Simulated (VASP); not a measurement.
Write the native input for VASP 6.6.1 that does the following.

* Task: single point
* Functional: RPBE
* Potentials or basis: VASP PAW PBE potentials, release 64 (Cs_sv)
* Cutoff: 520 eV
* k mesh: 5 × 5 × 7
* Occupations: fermi-dirac, width 0.1 eV
* Spin: no spin polarisation
* Dipole correction: no
* Further INCAR settings: ALGO = Normal; EDIFF = 1e-06; NBANDS = 20

The structure of Cs lies in POSCAR:

```
Cs
1.0
    9.3639739845      0.0000000000      0.0000000000
   -4.6819869923      8.1094393510      0.0000000000
    0.0000000000      0.0000000000      5.6280861173
Cs
3
Direct
    0.0000000000      0.0000000000      0.0000000000
    0.3333333333      0.6666666667      0.5000000000
    0.6666666667      0.3333333333      0.5000000000
```

This isn't the form of Cs at room conditions, which is bcc.

The input as run:

INCAR

```
SYSTEM = Cs
  ALGO = Normal
  EDIFF = 1E-6
  ENCUT = 520
  GGA = RP
  ISIF = 2
  ISMEAR = -1
  LASPH = .True.
  LCHARG = .True.
  LELF = .True.
  LREAL = .False.
  LVHAR = .True.
  LWAVE = .False.
  NBANDS = 20
  NELM = 60
  PREC = Accurate
  SIGMA = 0.1
```

KPOINTS

```
k-points
0
Gamma
  5 5 7
  0 0 0
```

Potentials or basis: VASP PAW PBE potentials, release 64 (Cs_sv).

Launch:

```sh
$ cat potpaw_PBE.64/Cs_sv/POTCAR > POTCAR
$ mpirun -np 1 vasp_std > vasp.out
```

It gave:

The pressure is -0.1 GPa and the band gap on the k mesh is zero (an odd number of electrons rules out a gap without spin polarisation).

Caveat: the PAW data sets were made with another functional, which shifts forces and pressure a little; spin-orbit coupling is left out, which moves the levels of the heavy elements.

Run time: 2.3 min on 1 thread of Intel(R) Xeon(R) Platinum 8488C (Sapphire Rapids), with other jobs on the host, peak memory 0.51 GiB.
